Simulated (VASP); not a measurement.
A run of VASP 6.6.1 is set up as follows.

File INCAR:

```
  PREC = Accurate
  ENCUT = 500
  EDIFF = 1E-6
  ISMEAR = -1
  SIGMA = 0.1
  LREAL = False
  LASPH = True
  NELM = 120
  ALGO = Normal
  ISIF = 2
  LWAVE = False
  LCHARG = True
  GGA = RP
  LELF = True
  LVHAR = True
  NBANDS = 19
  GGA_COMPAT = False
```

KPOINTS

```
regular mesh
0
Gamma
  10 10 10
```

The input POSCAR:

```
Zr
1.0
    0.0000000000      3.2689450748      3.2689450748
    3.2689450748      0.0000000000      3.2689450748
    3.2689450748      3.2689450748      0.0000000000
Zr
2
Direct
    0.1250000000      0.1250000000      0.1250000000
    0.8750000000      0.8750000000      0.8750000000
```

Potentials or basis: VASP PAW PBE potentials, release 64 (Zr_sv).

Run with:

```bash
$ cat potpaw_PBE.64/Zr_sv/POTCAR > POTCAR
$ mpirun -np 1 vasp_std > vasp.out
```

Question: Estimate the band gap on the k mesh.

Answer: Zero (bands 12 and 13 overlap by 0.15 eV).

Question: What does it give for the pressure?

Answer: -1.8 GPa.

Caveat: the PAW data sets were made with another functional, which shifts forces and pressure a little.

Run time: the RPBE single point behind this (2 atoms in its input) took 56 s on one MPI rank of Intel Xeon 8481C. The host was shared, so the time is rough.
